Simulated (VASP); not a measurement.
# Si4B2F (Fd-3m) in VASP: single point with PBE

Aim: the single point of Si4B2F with PBE.

Everything below comes from runs of VASP 6.6.1. Logs are shortened: lines on timing, memory, paths and dates and some standing lists are left out, and cuts for length are marked.

## (1) The cell of the first run

The structure is cubic, space group Fd-3m (No. 227). The conventional cell has a = 9.286 Å, b = 9.286 Å, c = 9.286 Å, α = 90.00°, β = 90.00°, γ = 90.00°. Si (site symmetry 3m) has 3 B at 2.13 Å and 1 F at 2.37 Å and 3 Si at 2.69 Å within 2.8 Å. B (site symmetry -3m) has 6 Si at 2.13 Å within 2.8 Å. Within 3.1 Å of F (site symmetry -43m) lie 4 Si at 2.37 Å.

The cell was built from a structure type or drawn by symmetry, and may not be a known phase.

## (2) Single point, PBE

Contents of INCAR:

```
SYSTEM = Si4B2F
  ALGO = Fast
  EDIFF = 1E-6
  ENCUT = 520
  GGA = PE
  ISIF = 2
  ISMEAR = 0
  LASPH = .TRUE.
  LCHARG = .TRUE.
  LELF = .TRUE.
  LREAL = .FALSE.
  LVHAR = .TRUE.
  LWAVE = .FALSE.
  NBANDS = 42
  NELM = 100
  PREC = Accurate
  SIGMA = 0.1
```

Contents of KPOINTS:

```
k-points
0
G
  8 8 8
  0 0 0
```

Contents of POSCAR:

```
Si4B2F
1.0
    0.0000000000      4.6431755591      4.6431755591
    4.6431755591      0.0000000000      4.6431755591
    4.6431755591      4.6431755591      0.0000000000
Si B F
8 4 2
Direct
    0.8974299138      0.8974299138      0.8974299138
    0.9422897415      0.3525700862      0.3525700862
    0.8974299138      0.8974299138      0.3077102585
    0.3525700862      0.9422897415      0.3525700862
    0.3077102585      0.8974299138      0.8974299138
    0.3525700862      0.3525700862      0.3525700862
    0.8974299138      0.3077102585      0.8974299138
    0.3525700862      0.3525700862      0.9422897415
    0.1250000000      0.1250000000      0.1250000000
    0.6250000000      0.1250000000      0.1250000000
    0.1250000000      0.1250000000      0.6250000000
    0.1250000000      0.6250000000      0.1250000000
    0.5000000000      0.5000000000      0.5000000000
    0.7500000000      0.7500000000      0.7500000000
```

Potentials or basis: VASP PAW PBE potentials, release 64 (Si, B, F).

Run with:

```bash
> cat potpaw_PBE.64/Si/POTCAR potpaw_PBE.64/B/POTCAR potpaw_PBE.64/F/POTCAR > POTCAR
> mpirun -np 1 vasp_std > vasp.out
```

OUTCAR:

```text
SYSTEM = Si4B2F
   EDIFF = 1E-6
   ENCUT = 520
   GGA = PE
   ISIF = 2
   ISMEAR = 0
   LASPH = .TRUE.
   LREAL = .FALSE.
   NELM = 100
   PREC = Accurate

 ion  position               nearest neighbor table
   1  0.897  0.897  0.897-  11 2.13  10 2.13  12 2.13  14 2.37   5 2.69   7 2.69   3 2.69
   2  0.942  0.353  0.353-  11 2.13  12 2.13   9 2.13  13 2.37   6 2.69   8 2.69   4 2.69
   3  0.897  0.897  0.308-  10 2.13  12 2.13   9 2.13  14 2.37   5 2.69   7 2.69   1 2.69
   4  0.353  0.942  0.353-  10 2.13  11 2.13   9 2.13  13 2.37   6 2.69   8 2.69   2 2.69
   5  0.308  0.897  0.897-  11 2.13  12 2.13   9 2.13  14 2.37   3 2.69   7 2.69   1 2.69
   6  0.353  0.353  0.353-  11 2.13  10 2.13  12 2.13  13 2.37   4 2.69   8 2.69   2 2.69
   7  0.897  0.308  0.897-  10 2.13  11 2.13   9 2.13  14 2.37   3 2.69   5 2.69   1 2.69
   8  0.353  0.353  0.942-  10 2.13  12 2.13   9 2.13  13 2.37   4 2.69   6 2.69   2 2.69
   9  0.125  0.125  0.125-   2 2.13   3 2.13   4 2.13   5 2.13   7 2.13   8 2.13
  10  0.625  0.125  0.125-   3 2.13   4 2.13   7 2.13   8 2.13   1 2.13   6 2.13
  11  0.125  0.125  0.625-   2 2.13   4 2.13   5 2.13   7 2.13   6 2.13   1 2.13
  12  0.125  0.625  0.125-   2 2.13   3 2.13   5 2.13   8 2.13   6 2.13   1 2.13
  13  0.500  0.500  0.500-   6 2.37   4 2.37   2 2.37   8 2.37
  14  0.750  0.750  0.750-   1 2.37   3 2.37   5 2.37   7 2.37

  LATTYP: Found a face centered cubic cell.
 ALAT       =     9.2863511182

  Lattice vectors:

 A1 = (   0.0000000000,   4.6431755591,   4.6431755591)
 A2 = (   4.6431755591,   0.0000000000,   4.6431755591)
 A3 = (   4.6431755591,   4.6431755591,   0.0000000000)

Analysis of symmetry for initial positions (statically):
=====================================================================
 Subroutine PRICEL returns:
 Original cell was already a primitive cell.

 Routine SETGRP: Setting up the symmetry group for a
 face centered cubic supercell.

 Subroutine GETGRP returns: Found 48 space group operations
 (whereof 24 operations were pure point group operations)
 out of a pool of 48 trial point group operations.

The static configuration has the point symmetry T_d .
 The point group associated with its full space group is O_h .

Analysis of symmetry for dynamics (positions and initial velocities):
=====================================================================
 Subroutine PRICEL returns:
 Original cell was already a primitive cell.

 Routine SETGRP: Setting up the symmetry group for a
 face centered cubic supercell.

 Subroutine GETGRP returns: Found 48 space group operations
 (whereof 24 operations were pure point group operations)
 out of a pool of 48 trial point group operations.

The dynamic configuration has the point symmetry T_d .
 The point group associated with its full space group is O_h .

 Subroutine INISYM returns: Found 48 space group operations
 (whereof 24 operations are pure point group operations),
 and found     1 'primitive' translations

----------------------------------------------------------------------------------------

                                     Primitive cell

  volume of cell :     200.2052

  direct lattice vectors                    reciprocal lattice vectors
     0.000000000  4.643175559  4.643175559    -0.107684922  0.107684922  0.107684922
     4.643175559  0.000000000  4.643175559     0.107684922 -0.107684922  0.107684922
     4.643175559  4.643175559  0.000000000     0.107684922  0.107684922 -0.107684922

  length of vectors
     6.566441848  6.566441848  6.566441848     0.186515757  0.186515757  0.186515757

  position of ions in fractional coordinates (direct lattice)
     0.897429914  0.897429914  0.897429914
     0.942289741  0.352570086  0.352570086
     0.897429914  0.897429914  0.307710259
     0.352570086  0.942289741  0.352570086
     0.307710259  0.897429914  0.897429914
     0.352570086  0.352570086  0.352570086
     0.897429914  0.307710259  0.897429914
     0.352570086  0.352570086  0.942289741
     0.125000000  0.125000000  0.125000000
     0.625000000  0.125000000  0.125000000
     0.125000000  0.125000000  0.625000000
     0.125000000  0.625000000  0.125000000
     0.500000000  0.500000000  0.500000000
     0.750000000  0.750000000  0.750000000

  ion indices of the primitive-cell ions
   primitive index   ion index
[... 29 lines left out ...]

  Length of vectors
     0.023314470  0.023314470  0.023314470

  Shift w.r.t. Gamma in fractional coordinates (k-lattice)
     0.000000000  0.000000000  0.000000000

 Subroutine IBZKPT returns following result:
 ===========================================

 Found     29 irreducible k-points:

 Following reciprocal coordinates:
            Coordinates               Weight
  0.000000  0.000000  0.000000      1.000000
  0.125000  0.000000  0.000000      8.000000
  0.250000  0.000000  0.000000      8.000000
  0.375000  0.000000  0.000000      8.000000
  0.500000  0.000000  0.000000      4.000000
  0.125000  0.125000  0.000000      6.000000
[... 16 lines left out ...]
  0.500000  0.250000  0.125000     48.000000
 -0.375000  0.250000  0.125000     24.000000
 [... further k-points ...]
   k-points           NKPTS =     29   k-points in BZ     NKDIM =     29   number of bands    NBANDS=     42
   number of dos      NEDOS =    301   number of ions     NIONS =     14
   total plane-waves  NPLWV = 125000
   dimension x,y,z NGX =    50 NGY =   50 NGZ =   50
   dimension x,y,z NGXF=   100 NGYF=  100 NGZF=  100
   ions per type =               8   4   2
   NGX,Y,Z   is equivalent  to a cutoff of  12.66, 12.66, 12.66 a.u.
   NGXF,Y,Z  is equivalent  to a cutoff of  25.32, 25.32, 25.32 a.u.
 SYSTEM =  Si4B2F
   PREC   = accura    normal or accurate (medium, high low for compatibility)
   ISTART =      0    job   : 0-new  1-cont  2-samecut
   ICHARG =      2    charge: 1-file 2-atom 10-const
   ISPIN  =      1    spin polarized calculation?
   LNONCOLLINEAR =      F non collinear calculations
   LSORBIT =      F    spin-orbit coupling
   LASPH  =      T    aspherical Exc in radial PAW
   ENCUT  =  520.0 eV  38.22 Ry    6.18 a.u.  12.21 12.21 12.21*2*pi/ulx,y,z
   NELM   =    100;   NELMIN=  2; NELMDL= -5     # of ELM steps
   EDIFF  = 0.1E-05   stopping-criterion for ELM
   LREAL  =      F    real-space projection
   EDIFFG = 0.1E-04   stopping-criterion for IOM
   NSW    =      0    number of steps for IOM
   IBRION =     -1    ionic relax: 0-MD 1-quasi-New 2-CG
   NFREE  =      0    steps in history (QN), initial steepest desc. (CG)
   ISIF   =      2    stress and relaxation
   ISYM   =      2    0-nonsym 1-usesym 2-fastsym
   POTIM  = 0.5000    time-step for ionic-motion
   TEBEG  =    0.0;   TEEND  =   0.0 temperature during run
   PSTRESS=    0.0 pullay stress
   NELECT =      58.0000    total number of electrons
   NUPDOWN=      -1.0000    fix difference up-down
   EMIN   =  10.00;   EMAX   =-10.00  energy-range for DOS
   EFERMI =   0.00;   METHOD = LEGACY
   ISMEAR =     0;   SIGMA  =   0.10  broadening in eV -4-tet -1-fermi 0-gaus
   EFERMI_NEDOS =   21; number of points for ismear=-14 and -15
   IALGO  =     68    algorithm
   IMIX   =      4    mixing-type and parameters
     AMIX     =   0.40;   BMIX     =  1.00
     AMIX_MAG =   1.60;   BMIX_MAG =  1.00
  volume/ion in A,a.u.               =      14.30        96.50
  Fermi-wavevector in a.u.,A,eV,Ry     =   1.083243  2.047032 15.965274  1.173415
  Thomas-Fermi vector in A             =   2.219304
   LORBIT       =      0    0 simple, 1 ext, 2 COOP (PROOUT), +10 PAW based schemes
   GGA     = PE    functional components
   LHFCALC =     F    Hartree Fock is set to
   AEXX    =    0.0000 exact exchange contribution
   IVDW    =     0    specifies the selected vdW correction
   LEPSILON=     F    determine dielectric tensor
   LRPA    =     F    only Hartree local field effects (RPA)
 non-spin polarized calculation
 RMM-DIIS sequential band-by-band and
 Gauss-broadening in eV      SIGMA  =   0.10
  energy-cutoff  :      520.00
  volume of cell :      200.21
 maximum number of plane-waves:      5434
 NGX is ok and might be reduce to    50
   NGX = 25   NGY = 25   NGZ = 25

 number of electron      58.0000013 magnetization

 Free energy of the ion-electron system (eV)
  ---------------------------------------------------
  ext. energy  EPLUGINS =         0.00000000
  ---------------------------------------------------
  free energy    TOTEN  =       -71.82761854 eV

  energy without entropy =      -71.80988341  energy(sigma->0) =      -71.81875098

 E-fermi :   6.2789     XC(G=0): -10.0359

 val. band max:        6.2749010898   @ k =   0.2500   0.2500   0.0000
 cond. band min:       6.2805737791   @ k =   0.5000   0.3750   0.1250
 fundamental gap:      0.0056726893
 Fermi energy:         6.2788693236

 k-point     1 :       0.0000    0.0000    0.0000
  band No.  band energies     occupation
      1     -17.4711      2.00000
      2     -17.4447      2.00000
      3      -7.7921      2.00000
      4      -5.1213      2.00000
      5      -3.4512      2.00000
      6      -3.4512      2.00000
[... 1045 lines left out ...]
     40       9.9602      0.00000
     41      10.7675      0.00000

 [... further k-points ...]

 [bands above 41 left out]

------------------------ aborting loop because EDIFF is reached ----------------------------------------

  FORCE on cell =-STRESS in cart. coord.  units (eV):
  Direction    XX          YY          ZZ          XY          YZ          ZX
  --------------------------------------------------------------------------------------
  -------------------------------------------------------------------------------------
  Total       -0.1098149     -0.1098149     -0.1098149      0.0000000     -0.0000000      0.0000000
  in kB       -0.8788131     -0.8788131     -0.8788131      0.0000000     -0.0000000      0.0000000
  external PRESSURE =      -0.8788131 kB  Pullay stress =       0.0000000 kB

 VOLUME and BASIS-vectors are now :
 -----------------------------------------------------------------------------
  energy-cutoff  :      520.00
  volume of cell :      200.21
      direct lattice vectors                 reciprocal lattice vectors
     0.000000000  4.643175559  4.643175559    -0.107684922  0.107684922  0.107684922
     4.643175559  0.000000000  4.643175559     0.107684922 -0.107684922  0.107684922
     4.643175559  4.643175559  0.000000000     0.107684922  0.107684922 -0.107684922

 POSITION                                       TOTAL-FORCE (eV/Angst)
 -----------------------------------------------------------------------------------
      8.33385      8.33385      8.33385         0.011567      0.011567      0.011567
      3.27409      6.01226      6.01226        -0.011567      0.011567      0.011567
      5.59568      5.59568      8.33385        -0.011567     -0.011567      0.011567
      6.01226      3.27409      6.01226         0.011567     -0.011567      0.011567
      8.33385      5.59568      5.59568         0.011567     -0.011567     -0.011567
      3.27409      3.27409      3.27409        -0.011567     -0.011567     -0.011567
      5.59568      8.33385      5.59568        -0.011567      0.011567     -0.011567
      6.01226      6.01226      3.27409         0.011567      0.011567     -0.011567
      1.16079      1.16079      1.16079         0.000000      0.000000      0.000000
      1.16079      3.48238      3.48238         0.000000      0.000000      0.000000
      3.48238      3.48238      1.16079         0.000000      0.000000      0.000000
      3.48238      1.16079      3.48238         0.000000      0.000000      0.000000
      4.64318      4.64318      4.64318         0.000000      0.000000      0.000000
      6.96476      6.96476      6.96476         0.000000      0.000000      0.000000
 -----------------------------------------------------------------------------------
    total drift:                               -0.000000      0.000000      0.000000

  FREE ENERGIE OF THE ION-ELECTRON SYSTEM (eV)
  ---------------------------------------------------
  free  energy   TOTEN  =       -71.8276185432 eV

  energy  without entropy=      -71.8098834121  energy(sigma->0) =      -71.81875098
```

Wall time 7.9 min (1 thread of Intel Xeon Platinum 8559C (Emerald Rapids), shared host); peak memory 0.44 GiB.

What came out:

```
Free energy            : -71.8276 eV
Pressure               : -0.1 GPa
Largest force          : 0.020 eV/Å
Band gap on the k mesh : zero (bands 29 and 30 overlap by 0.69 eV)
```

Forces in eV/Å, atoms in the order of the input:
```
Si   0.012  0.012  0.012
Si  -0.012  0.012  0.012
Si  -0.012 -0.012  0.012
Si   0.012 -0.012  0.012
Si   0.012 -0.012 -0.012
Si  -0.012 -0.012 -0.012
Si  -0.012  0.012 -0.012
Si   0.012  0.012 -0.012
B    0.000  0.000  0.000
B    0.000  0.000  0.000
B    0.000  0.000  0.000
B    0.000  0.000  0.000
F    0.000  0.000  0.000
F    0.000  0.000  0.000
```
